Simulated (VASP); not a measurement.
Write the native input for VASP 6.6.1 that does the following.

```yaml
Task: single point
Functional: PBE
Potentials_or_basis: VASP PAW PBE potentials, release 64 (Ca_sv, O)
Cutoff: 520 eV
k_mesh: 8 × 8 × 8
Occupations: fermi-dirac, width 0.02 eV
Spin: no spin polarisation
Dipole_correction: no
Further_INCAR_settings: ALGO = Normal; EDIFF = 1e-07; NBANDS = 15
```

The structure of CaO lies in POSCAR:

```
CaO
1.0
    2.7954999156      0.0000000000      0.0000000000
    0.0000000000      2.7954999156      0.0000000000
    0.0000000000      0.0000000000      2.9012237600
Ca O
1 1
Direct
    0.0000000000      0.0000000000      0.0000000000
    0.5000000000      0.5000000000      0.5000000000
```

This cell differs from its parent crystal: epitaxial xy strain -3.7%.

The input as run:

INCAR

```
SYSTEM = CaO
PREC     = Accurate       ! precision mode
ENCUT    = 520            ! plane-wave cutoff, eV
EDIFF    = 1E-7           ! SCF threshold, eV
ISMEAR   = -1             ! smearing method
SIGMA    = 0.02           ! smearing width, eV
LREAL    = .False.        ! projectors in reciprocal space
LASPH    = .True.         ! aspherical terms in the spheres
NELM     = 60             ! most SCF steps
ALGO     = Normal         ! electronic algorithm
ISIF     = 2              ! what is computed and relaxed
LWAVE    = .False.        ! write WAVECAR
LCHARG   = .True.         ! write CHGCAR
GGA      = PE             ! functional
LELF     = .True.         ! ELF
LVHAR    = .True.       
NBANDS   = 15             ! bands
```

KPOINTS

```
regular mesh
0
Gamma
  8 8 8
  0 0 0
```

Potentials or basis: VASP PAW PBE potentials, release 64 (Ca_sv, O).

Launch:

```bash
$ cat potpaw_PBE.64/Ca_sv/POTCAR potpaw_PBE.64/O/POTCAR > POTCAR
$ mpirun -np 1 vasp_std > vasp.out
```

It gave:

```yaml
Pressure: 15.6 GPa
Band_gap_on_the_k_mesh: 2.58 eV (least direct gap 2.86 eV)
```

Caveat: the cell differs from its parent crystal (epitaxial xy strain -3.7%); the stress differs along the axes, from 5 to 21 GPa; the structure was generated, so it needn't be the stable form of CaO.

Wall time 14 s on 1 thread of Intel(R) Xeon(R) Platinum 8488C (Sapphire Rapids), with other jobs on the host, peak memory 0.15 GiB.
